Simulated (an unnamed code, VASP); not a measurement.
**Rb: VASP beside the unnamed code**

The input INCAR:

```
SYSTEM = Rb
PREC = Accurate
ENCUT = 600
EDIFF = 1E-7
ISMEAR = -1
SIGMA = 0.1
LREAL = .FALSE.
LASPH = .TRUE.
NELM = 100
ALGO = Normal
ISIF = 3
LWAVE = .FALSE.
LCHARG = .FALSE.
GGA = RE
IBRION = 2
NSW = 80
EDIFFG = -0.01
```

File KPOINTS:

```
regular mesh
0
G
  5 5 7
  0 0 0
```

The input POSCAR:

```
Rb
1.0
    7.8956864786      0.0000000000      0.0000000000
   -3.9478432393      6.8378650708      0.0000000000
    0.0000000000      0.0000000000      4.8400558114
Rb
3
Direct
    0.0000000000      0.0000000000      0.0000000000
    0.3333333333      0.6666666667      0.5000000000
    0.6666666667      0.3333333333      0.5000000000
```

Input for the unnamed code:

```yaml
crystal:
  lattice:
    - [7.8956864786, 0.0, 0.0]
    - [-3.9478432393, 6.8378650708, 0.0]
    - [0.0, 0.0, 4.8400558114]
  atoms:
    - { symbol: Rb, position: [0.0, 0.0, 0.0] }
    - { symbol: Rb, position: [0.3333333333, 0.6666666667, 0.5] }
    - { symbol: Rb, position: [0.6666666667, 0.3333333333, 0.5] }
hamiltonian:
  xc: revpbe
  pseudopotentials:
    kind: paw
    paw:
      Rb: "pseudopotentials/Rb.paw"
basis:
  ecutwfc: 420
  fft_grid_basis: typed
kpoints:
  mp_grid: { grid: [5, 5, 7], shift: [0, 0, 0] }
magnetization:
  spin_polarized: false
scf:
  occupations: { method: fermi_dirac, width: 0.1 }
relax:
  max_steps: 60
  f_tol: 0.01
  cell: {}
```

Alike in both runs: task relaxation of cell and atoms; functional revPBE; k mesh 5 × 5 × 7; occupations fermi-dirac, width 0.1 eV; no spin polarisation.

|  | VASP | unnamed code |
| --- | --- | --- |
| version | VASP 6.6.1 | unnamed code |
| potentials or method | VASP PAW PBE potentials, release 64 (Rb_sv) | plane waves (420 eV) with PAW, scalar-relativistic |
| plane-wave cutoff (eV) | 600 | 420 |
| valence electrons in the cell | 27 | 27 |

```csv
,VASP,unnamed code,unnamed code less VASP
relaxed volume (Å³/atom),100.30,99.91,-0.394
relaxed length of the cell vector where the two differ most in proportion (Å),8.350,8.333,-0.0179
```

VASP's potentials were made for PBE, not for revPBE.

Noted on VASP's run: the volume moved by over 15 %.

Run times:

- unnamed code: 5.8 s of wall time on 2 threads of an Intel Xeon 6975P-C (Granite Rapids).

Each time is that of a single run on a shared host, so it is rough. The unnamed code's time covers its whole relaxation, of 5 steps. The unnamed code was a development build. These times show the scale of the cost.
